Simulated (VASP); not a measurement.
SiS2, 3 atoms in the cell. It takes space group Fm-3m (No. 225, cubic). The conventional cell has a = 5.894 Å, b = 5.894 Å, c = 5.894 Å, α = 90.00°, β = 90.00°, γ = 90.00°. Si (site symmetry m-3m) has 8 S at 2.55 Å within 3.4 Å. Within 3.4 Å of S (site symmetry -43m) lie 4 Si at 2.55 Å and 6 S at 2.95 Å. 

| Property | Result |
| --- | --- |
| Program | VASP 6.6.1 |
| Task | single point |
| Functional | r2SCAN |
| Potentials or basis | VASP PAW PBE potentials, release 64 (Si, S) |
| Cutoff | 550 eV |
| k mesh | 6 × 6 × 6 |
| Occupations | fermi-dirac, width 0.02 eV |
| Spin | no spin polarisation |
| Dipole correction | no |
| Further INCAR settings | ALGO = Normal; EDIFF = 1e-06; NBANDS = 15 |

Potentials or basis: VASP PAW PBE potentials, release 64 (Si, S).

Run with:

```bash
$ cat potpaw_PBE.64/Si/POTCAR potpaw_PBE.64/S/POTCAR > POTCAR
$ cp INCAR.step1 INCAR
$ mpirun -np 1 vasp_std > vasp.out
$ cp INCAR.step2 INCAR
$ mpirun -np 1 vasp_std > vasp.out
```

Hardware: 1 thread of AMD EPYC 9R45 96-Core Processor (Zen 5), on a shared host.

Task: Estimate the wall time of this run.

Result: Wall time 28 s on 1 thread of AMD EPYC 9R45 96-Core Processor (Zen 5), with other jobs on the host, peak memory 0.15 GiB. Counts: k points 16.
